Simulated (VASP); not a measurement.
# AlInGaBAs4: single point with PBEsol

Crystal: AlInGaBAs4.

```xyz
16
Lattice="-5.5292 5.5334 -0.0042 -5.5314 -0.0059 5.5643 0.0485 5.5787 5.6075" Properties=species:S:1:pos:R:3 pbc="T T T"
B    -5.4943    8.3024    2.8238
B    -2.7507    5.5596    2.8336
Al   -2.7274    8.3386    5.5853
Al   -2.7772    0.0008    2.8124
Ga   -8.2522    8.3283    5.5787
Ga   -5.5078    5.5480    5.5707
As   -9.6219    6.9780    7.2183
As   -6.9095    4.1569    7.1600
As   -6.7745    7.0506    4.0630
As   -9.7231    9.5119    9.5715
As   -3.9520    4.3364    4.1078
As   -7.1267    6.7906    9.6418
As   -6.9783    9.7286    6.9998
As   -4.0474    6.8772    6.9246
In  -11.0151    5.5388    5.5454
In   -5.5158    2.7440    2.8222
```

* Program: VASP 6.6.1
* Task: single point
* Functional: PBEsol
* Potentials or basis: VASP PAW PBE potentials, release 64 (B, Al, Ga_d, As, In_d)
* Cutoff: 520 eV
* k mesh: 3 × 3 × 3
* Occupations: gaussian, width 0.1 eV
* Spin: no spin polarisation
* Dipole correction: no
* Further INCAR settings: LREAL = Auto; ALGO = Normal; EDIFF = 1e-06; NBANDS = 66; ISYM = 0

```yaml
Pressure: 0.2 GPa
Largest_force: 0.059 eV/Å
Band_gap_on_the_k_mesh: 0.09 eV
```

Forces on the atoms (eV/Å):
```
B   -0.042  0.010 -0.013
B   -0.035  0.018 -0.008
Al   0.013  0.019  0.001
Al   0.007  0.001  0.013
Ga  -0.022  0.017  0.007
Ga  -0.022  0.017  0.013
As   0.042 -0.026 -0.023
As   0.045 -0.027 -0.028
As   0.015 -0.021 -0.005
As   0.011  0.024  0.025
As   0.012 -0.019  0.005
As   0.009 -0.010 -0.009
As   0.003 -0.029 -0.013
As  -0.031  0.017  0.023
In  -0.010  0.000  0.010
In   0.005  0.010  0.003
```

Stress tensor (GPa, compression positive):
```
 0.23 -0.05 -0.06
-0.05  0.21  0.06
-0.06  0.06  0.20
```

Levels at points of the mesh, in eV from the valence-band top:
```csv
k point,band 49,band 50,band 51,band 52,band 53,band 54,band 55,band 56
"(0.00, 0.00, 0.00)",-0.88,-0.36,-0.16,0.00,0.09,0.49,0.77,0.88
```

It took 15 min on 1 thread of AMD EPYC 7R13 Processor (Zen 3), on a shared host, peak memory 0.59 GiB.

Caveat: semilocal functionals underestimate gaps, and a narrow one can read as zero; the PAW data sets were made with another functional, which shifts forces and pressure a little; spin-orbit coupling is left out, which moves the levels of the heavy elements. A k mesh can miss the band edges.
